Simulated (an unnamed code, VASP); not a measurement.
# One calculation of Zr2S3, two programs

```
Zr S
1.0
     4.60363   -1.72735    0.00010
     4.60363    1.72735    0.00010
    -2.53150    0.00000    6.19651
Zr S
2 3
Direct
  0.33798 0.33798 0.49060
  0.16154 0.16154 0.88309
  0.45922 0.45922 0.90046
  0.64034 0.64034 0.57139
  0.81115 0.81115 0.19732
```

Alike in both runs: functional PBE; k mesh 6 × 6 × 4; occupations gaussian, width 0.1 eV; no spin polarisation.

The unnamed code relaxed the structure, and its values are those at the end. VASP's run is a single point on that final structure, the one shown.

```csv
,VASP,unnamed code
version,VASP 6.6.1,unnamed code
potentials or method,"VASP PAW PBE potentials, release 64 (Zr_sv, S), cutoff 520 eV","scalar-relativistic, plane waves, PAW"
valence electrons in the cell,42,42
```

|  | VASP | unnamed code | unnamed code less VASP |
| --- | --- | --- | --- |
| gap on the k mesh at the Fermi level (eV) | none | none | - |
| pressure (GPa) | 0.0 | 0.0 | +0.02 |
| rms of the force components (eV/Å) | 0.006 | 0.007 | +0.0007 |

A gap of «none» marks a metal or a gap that the smearing closes.

Cost of the runs:

|  | unnamed code | VASP |
| --- | --- | --- |
| wall time | 102 s | not given |
| run on | 1 thread | 1 core |
| processor | not recorded | Intel Xeon Platinum 8259CL (Skylake/Cascade Lake) |
| launch command | `dft run input.yaml --threads 1 --pin off --max-ram 2560MiB --backend cpu --events-out ev --progress --plain --runs-dir out` | `mpirun -np 1 vasp_std > vasp.out` |

Each time is that of a single run on a shared host, so it is rough. The unnamed code's time covers its whole relaxation, of 4 steps. The unnamed code was a development build. These times show the scale of the cost.
